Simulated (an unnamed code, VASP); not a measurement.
One calculation of Na, two programs

File INCAR:

```
ALGO     = Normal         # electronic algorithm
EDIFF    = 1E-7           # SCF threshold, eV
ENCUT    = 520            # plane-wave cutoff, eV
GGA      = PE             # functional
ISIF     = 2              # what is computed and relaxed
ISMEAR   = -1             # smearing method
LASPH    = T              # aspherical terms in the spheres
LCHARG   = F              # write CHGCAR
LREAL    = F              # projectors in reciprocal space
LWAVE    = F              # write WAVECAR
NBANDS   = 10             # bands
NELM     = 80             # most SCF steps
PREC     = Accurate       # precision mode
SIGMA    = 0.05           # smearing width, eV
```

KPOINTS

```
k-points
0
Gamma
  12 12 12
```

The input POSCAR:

```
Na
1.0
   -2.1810250000      2.1810250000      2.1175000000
    2.1810250000     -2.1810250000      2.1175000000
    2.1810250000      2.1810250000     -2.1175000000
Na
1
Direct
    0.0000000000      0.0000000000      0.0000000000
```

Input for the unnamed code:

```yaml
crystal:
  lattice:
    - [-2.181025, 2.181025, 2.1175]
    - [2.181025, -2.181025, 2.1175]
    - [2.181025, 2.181025, -2.1175]
  atoms:
    - { symbol: Na, position: [0.0, 0.0, 0.0] }
kpoints:
  mp_grid: { grid: [12, 12, 12] }
  band_path:
    path:
      - [0.0, 0.0, 0.0]
      - [0.0, 0.0, 0.5]
      - [-0.5, 0.5, 0.5]
      - [0.0, 0.0, 0.0]
      - [0.4856489773, 0.4856489773, -0.4856489773]
      - [-0.4856489773, 0.5143510227, 0.4856489773]
      - [-0.5, 0.5, 0.5]
      - [0.0, 0.0, 0.5]
      - [0.25, 0.25, 0.25]
    npoints: 5
scf:
  occupations: { method: fermi_dirac, width: 0.05 }
hamiltonian:
  xc: pbe
  pseudopotentials: { kind: all_electron, lapw: { basis_error: 0.00025 } }
output:
  forces: true
  stress: true
  eigenvalues: true
```

Change from the starting cell: equal xx and yy strain of +3 %.

Alike in both runs: task single point; functional PBE; k mesh 12 × 12 × 12; occupations fermi-dirac, width 0.05 eV; no spin polarisation.

|  | VASP | unnamed code |
| --- | --- | --- |
| version | VASP 6.6.1 | unnamed code |
| potentials or method | VASP PAW PBE potentials, release 64 (Na_pv), cutoff 520 eV | all-electron LAPW, scalar-relativistic |

```tsv
	VASP	unnamed code	unnamed code less VASP
pressure (GPa)	-0.6	-0.6	+0.01
traceless stress, the component that is largest in VASP (GPa)	-0.05	-0.05	+0.001
```

The unnamed code ran all-electron here, and VASP with PAW potentials.

How long it took:

- unnamed code: 4.8 s of wall time on 1 thread of an AMD EPYC 7B13 (Zen 3), started by `dft run input.yaml --threads 1 --pin off --max-ram 3072MiB --backend cpu --events-out ev --progress --plain --runs-dir out`.

Each run was timed once on a shared host, so it is rough. A time includes anything else that the run computed. The unnamed code was a development build. These times show the scale of the cost.
